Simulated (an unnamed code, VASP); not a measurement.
## Two plane-wave programs on AlGa3N4

Contents of POSCAR:

```
AlGa3N4
1.0
    4.4348941024      0.0123838419      0.0159539203
    0.0123838419      4.5322385786     -0.0755749197
    0.0159539203     -0.0755749197      4.4622859959
Al Ga N
1 3 4
Direct
    0.0012675741     -0.0150267844     -0.0182993476
    0.4974685204      0.5014901543      0.0204499991
    0.4890567965      0.0083136920      0.4882655214
    0.0082868390      0.5035897659      0.4866423215
    0.7736004610      0.7675973862      0.2483841182
    0.7429189593      0.2431043918      0.7576751991
    0.2267184737      0.7483933747      0.7592863087
    0.2606823761      0.2425380194      0.2575958796
```

File INCAR.step1:

```
ALGO = Normal
EDIFF = 1E-5
ENCUT = 660
GGA = PE
GGA_COMPAT = F
ISMEAR = 0
LASPH = T
LCHARG = F
LREAL = F
LWAVE = T
NBANDS = 41
NELM = 120
PREC = Accurate
SIGMA = 0.05
```

INCAR.step2

```
ALGO = Normal
EDIFF = 1E-6
ENCUT = 660
GGA_COMPAT = F
ISIF = 2
ISMEAR = 0
ISTART = 1
LASPH = T
LCHARG = F
LMIXTAU = T
LREAL = F
LWAVE = F
METAGGA = R2SCAN
NBANDS = 41
NELM = 120
PREC = Accurate
SIGMA = 0.05
```

KPOINTS

```
k-points
0
Gamma
  6 6 6
```

Input for the unnamed code:

```yaml
crystal:
  lattice:
    - [4.4348941024, 0.0123838419, 0.0159539203]
    - [0.0123838419, 4.5322385786, -0.0755749197]
    - [0.0159539203, -0.0755749197, 4.4622859959]
  atoms:
    - { symbol: Al, position: [0.0012675741, -0.0150267844, -0.0182993476] }
    - { symbol: Ga, position: [0.4974685204, 0.5014901543, 0.0204499991] }
    - { symbol: Ga, position: [0.4890567965, 0.008313692, 0.4882655214] }
    - { symbol: Ga, position: [0.008286839, 0.5035897659, 0.4866423215] }
    - { symbol: "N", position: [0.773600461, 0.7675973862, 0.2483841182] }
    - { symbol: "N", position: [0.7429189593, 0.2431043918, 0.7576751991] }
    - { symbol: "N", position: [0.2267184737, 0.7483933747, 0.7592863087] }
    - { symbol: "N", position: [0.2606823761, 0.2425380194, 0.2575958796] }
basis:
  ecutwfc: 500
kpoints:
  mp_grid: { grid: [6, 6, 6] }
hamiltonian:
  xc: r2scan
scf:
  occupations: { method: gaussian, width: 0.05 }
output:
  forces: true
  stress: true
  eigenvalues: true
```

Change from the starting cell: all atoms moved at random (sigma 0.06 Å a component), cell strained at random (sigma 0.01).

Alike in both runs: task single point; functional r2SCAN; k mesh 6 × 6 × 6; occupations gaussian, width 0.05 eV; no spin polarisation.

|  | VASP | unnamed code |
| --- | --- | --- |
| version | VASP 6.6.1 | unnamed code |
| potentials or method | VASP PAW PBE potentials, release 64 (Al, Ga_d, N) | scalar-relativistic, plane waves, PAW |
| plane-wave cutoff (eV) | 660 | 500 |
| valence electrons in the cell | 62 | 62 |

```tsv
	VASP	unnamed code	unnamed code less VASP
gap on the k mesh at the Fermi level (eV)	2.49	2.49	+0.005
least direct gap on the mesh (eV)	2.49	2.49	+0.005
pressure (GPa)	2.2	1.5	-0.73
traceless stress, the component that is largest in VASP (GPa)	5.84	5.74	-0.104
rms of the force components (eV/Å)	1.312	1.295	-0.0177
```

VASP's potentials were made for PBE, not for r2SCAN. Atom by atom the forces differ by 0.038 eV/Å (rms over components).

Run times:

- unnamed code: 40 s of wall time on 2 threads of an Arm Neoverse V2, started by `dft run input.yaml --threads 2 --pin off --max-ram 5120MiB --backend cpu --events-out ev --progress --plain --runs-dir out`.

Each time is that of a single run on a shared host, so it is rough. A run may also have computed things that aren't shown. The unnamed code was a development build. These times show the scale of the cost.
